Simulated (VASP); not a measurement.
Here is a VASP 6.6.1 calculation.

INCAR

```
PREC     = Accurate       # precision mode
ENCUT    = 520            # plane-wave cutoff, eV
EDIFF    = 1E-7           # SCF threshold, eV
ISMEAR   = 0              # smearing method
SIGMA    = 0.05           # smearing width, eV
LREAL    = Auto         
LASPH    = T              # aspherical terms in the spheres
NELM     = 100            # most SCF steps
ALGO     = Normal         # electronic algorithm
ISIF     = 2              # what is computed and relaxed
LWAVE    = F              # write WAVECAR
LCHARG   = T              # write CHGCAR
LDIPOL   = T            
IDIPOL   = 3            
DIPOL    = 0.5 0.5 0.285
GGA      = PE             # functional
IVDW     = 12             # dispersion correction
LELF     = T              # ELF
LVHAR    = T            
LVACPOTAV= T            
NBANDS   = 112            # bands
LUSENCCL = F
```

KPOINTS

```
regular mesh
0
Gamma
  4 4 1
```

The input POSCAR:

```
C41O
1.0
    7.2946484380      0.0000000000      0.0000000000
   -3.3317658956      7.8620301879      0.0000000000
    0.0000000000      0.0000000000     23.5809581752
C O
41 1
Direct
    0.2500899670      0.1666966556      0.1696283913
    0.2500899670      0.6666966556      0.1696283913
    0.7500899670      0.1666966556      0.1696283913
    0.7500899670      0.6666966556      0.1696283913
    0.2499100331      0.3333033444      0.1696283913
    0.2499100331      0.8333033444      0.1696283913
    0.7499100330      0.3333033444      0.1696283913
    0.7499100331      0.8333033444      0.1696283913
    0.2500899670      0.4166966557      0.2218942371
    0.2500899670      0.9166966557      0.2218942371
    0.7500899670      0.4166966557      0.2218942371
    0.7500899670      0.9166966557      0.2218942371
    0.2499100331      0.0833033444      0.2218942371
    0.2499100331      0.5833033444      0.2218942371
    0.7499100331      0.0833033444      0.2218942371
    0.7499100331      0.5833033444      0.2218942371
    0.2500106167      0.1676584830      0.2741412246
    0.2500106167      0.6676584830      0.2741412246
    0.7500106167      0.1676584830      0.2741412246
    0.7500106167      0.6676584830      0.2741412246
    0.2499893833      0.3323415170      0.2741412246
    0.2499893833      0.8323415170      0.2741412246
    0.7499893833      0.3323415170      0.2741412246
    0.7499893833      0.8323415170      0.2741412246
    0.2500643134      0.4183240205      0.3266192410
    0.2500643134      0.9183240205      0.3266192410
    0.7500643134      0.4183240205      0.3266192410
    0.7500643134      0.9183240205      0.3266192410
    0.2499356866      0.0816759795      0.3266192410
    0.2499356866      0.5816759795      0.3266192410
    0.7499356866      0.0816759795      0.3266192410
    0.7499356866      0.5816759795      0.3266192410
    0.2498811853      0.1772167639      0.3744953072
    0.2498811853      0.6772167639      0.3744953072
    0.7498811853      0.1772167639      0.3744953072
    0.7498811853      0.6772167639      0.3744953072
    0.2501188147      0.3227832361      0.3744953072
    0.2501188147      0.8227832361      0.3744953072
    0.7501188147      0.3227832361      0.3744953072
    0.7501188147      0.8227832361      0.3744953072
    0.4998811853      0.5522167639      0.5504847631
    0.4998811853      0.5522167639      0.5017166006
```

Potentials or basis: VASP PAW PBE potentials, release 64 (C, O).

Run with:

```sh
$ cat potpaw_PBE.64/C/POTCAR potpaw_PBE.64/O/POTCAR > POTCAR
$ mpirun -np 1 vasp_std > vasp.out
```

(1) What does it give for the dispersion energy per atom?

(2) Predict the band gap on the k mesh.

(3) Predict the largest force.

Results:

(1) -0.113 eV.

(2) 0.01 eV (least direct gap 0.03 eV).

(3) 6.693 eV/Å.

The PBE+D3(BJ) single point behind this (42 atoms in its input) took 5.2 min (wall time) on one NVIDIA H100 GPU, with one MPI rank of AMD EPYC 7R13 (Zen 3). The host and GPU were shared, so the time is rough.
